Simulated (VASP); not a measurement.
BeTe:

```
Be Te
1.0
     0.05230    2.82435    2.82435
     2.82435    0.05230    2.82435
     2.82435    2.82435    0.05230
Be Te
1 1
Direct
  0.00109 0.00109 0.00109
  0.24891 0.24891 0.24891
```

This cell differs from its parent crystal: epitaxial 111 strain -2.0%.

Base run:

| Item | Value |
| --- | --- |
| Program | VASP 6.6.1 |
| Functional | r2SCAN |
| Potentials or basis | VASP PAW PBE potentials, release 64 (Be, Te) |
| Cutoff | 520 eV |
| k mesh | 8 × 8 × 8 |
| Occupations | gaussian, width 0.01 eV |
| Spin | no spin polarisation |

Its results: band gap on the k mesh 2.18 eV (least direct gap 3.65 eV); pressure 2.3 GPa.

**Question.** The run is repeated on the same cell with these changes: functional from r2SCAN to PBE; occupations from gaussian, width 0.01 eV to fermi-dirac, width 0.02 eV. What comes out?

**Answer.** Band gap on the k mesh 1.82 eV (least direct gap 3.24 eV); pressure 2.4 GPa.

Caveats: spin-orbit coupling is left out, which moves the levels of the heavy elements; the PAW data sets were made with another functional, which shifts forces and pressure a little (at least some runs).

A k mesh can miss the band edges.

Wall time of the runs with 2 atoms in the input: PBE single point, 18 s; r2SCAN single point, 60 s. They ran on one MPI rank of Intel Xeon Platinum 8559C (Emerald Rapids). Launch command: `mpirun -np 1 vasp_std > vasp.out`. The times give a sense of scale, and aren't a controlled comparison. The hosts were shared with other jobs.
